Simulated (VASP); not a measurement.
Input of a VASP 6.6.1 run:

File INCAR:

```
  PREC = Accurate
  ENCUT = 520
  EDIFF = 1E-6
  ISMEAR = 0
  SIGMA = 0.15
  LREAL = F
  LASPH = T
  NELM = 100
  ALGO = Fast
  ISIF = 2
  LWAVE = F
  LCHARG = F
  GGA = PE
  NBANDS = 34
```

Contents of KPOINTS:

```
regular mesh
0
Gamma
  12 12 12
```

The input POSCAR:

```
CoW3
1.0
    4.0941677610      0.0000000000      0.0000000000
    0.0000000000      4.0941677610      0.0000000000
    0.0000000000      0.0000000000      3.7042470218
Co W
1 3
Direct
    0.0000000000      0.0000000000      0.0000000000
    0.0000000000      0.5000000000      0.5000000000
    0.5000000000      0.0000000000      0.5000000000
    0.5000000000      0.5000000000      0.0000000000
```

Potentials or basis: VASP PAW PBE potentials, release 64 (Co, W_sv).

Run with:

```sh
$ cat potpaw_PBE.64/Co/POTCAR potpaw_PBE.64/W_sv/POTCAR > POTCAR
$ mpirun -np 1 vasp_std > vasp.out
```

(1) What does it give for the band gap on the k mesh?

(2) What does it give for the pressure?

## Answers

(1) zero (an odd number of electrons rules out a gap without spin polarisation).

(2) -11.1 GPa.

Caveat: the cell differs from its parent crystal (strain +0.050 along x and y, -0.050 along z); the cell stands under tension; spin-orbit coupling is left out, which moves the levels of the heavy elements; the run has no spin polarisation.

Time and hardware: the PBE single point behind this (4 atoms in its input) needed 3.6 min of wall time on one MPI rank of Intel Xeon 6975P-C (Granite Rapids). The host was shared, so the time is rough.
